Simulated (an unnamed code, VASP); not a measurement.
Ta2Si: VASP beside the unnamed code

The input INCAR:

```
PREC = Accurate
ENCUT = 520
EDIFF = 1E-6
ISMEAR = 0
SIGMA = 0.1
LREAL = False
LASPH = True
NELM = 100
ALGO = Normal
ISIF = 2
LWAVE = False
LCHARG = False
GGA = PE
NBANDS = 20
```

KPOINTS

```
regular mesh
0
Gamma
  6 6 6
```

The input POSCAR:

```
Ta2Si
1.0
    5.7229628900      0.0000000000      0.0000000000
   -2.8614814400      4.9562312500      0.0000000000
    0.0000000000      0.0000000000      3.5081762500
Ta Si
2 1
Direct
    0.3333333300      0.6666666700      0.5000000000
    0.6666666700      0.3333333300      0.5000000000
    0.0000000000      0.0000000000      0.0000000000
```

Input for the unnamed code:

```yaml
crystal:
  lattice:
    - [5.72296289, 0.0, 0.0]
    - [-2.86148144, 4.95623125, 0.0]
    - [0.0, 0.0, 3.50817625]
  atoms:
    - { symbol: Ta, position: [0.33333333, 0.66666667, 0.5] }
    - { symbol: Ta, position: [0.66666667, 0.33333333, 0.5] }
    - { symbol: Si, position: [0.0, 0.0, 0.0] }
basis:
  ecutwfc: 420
kpoints:
  mp_grid: { grid: [6, 6, 6] }
hamiltonian:
  xc: pbe
scf:
  occupations: { method: gaussian, width: 0.1 }
  lower_state_search: "off"
output:
  forces: true
  stress: true
  eigenvalues: true
```

Alike in both runs: task single point; functional PBE; k mesh 6 × 6 × 6; occupations gaussian, width 0.1 eV; no spin polarisation.

```csv
,VASP,unnamed code
version,VASP 6.6.1,unnamed code
potentials or method,"VASP PAW PBE potentials, release 64 (Ta_pv, Si), cutoff 520 eV","scalar-relativistic, plane waves, PAW"
valence electrons in the cell,26,30
```

|  | VASP | unnamed code | unnamed code less VASP |
| --- | --- | --- | --- |
| gap on the k mesh at the Fermi level (eV) | none | none | - |
| pressure (GPa) | -25.0 | -25.0 | +0.01 |
| traceless stress, the component that is largest in VASP (GPa) | -1.41 | -1.41 | -0.002 |

A gap of «none» marks a metal or a gap that the smearing closes. VASP's potentials hold 26 valence electrons a cell and the unnamed code's 30, so a difference there can come from the potentials and not from the codes.

Neither program's run includes spin-orbit coupling.

Run times:

|  | VASP | unnamed code |
| --- | --- | --- |
| wall time | not given | 2.7 s |
| run on | 1 core | 1 thread |
| processor | Intel Xeon 6975P-C (Granite Rapids) | Arm Neoverse V1 |
| launch command | `mpirun -np 1 vasp_std > vasp.out` | `dft run input.yaml --threads 1 --pin off --max-ram 2048MiB --backend cpu --events-out ev --progress --plain --runs-dir out` |

Each run was timed once on a host shared with other jobs, which can slow it. A run may also have computed things that aren't shown. The unnamed code was a development build.
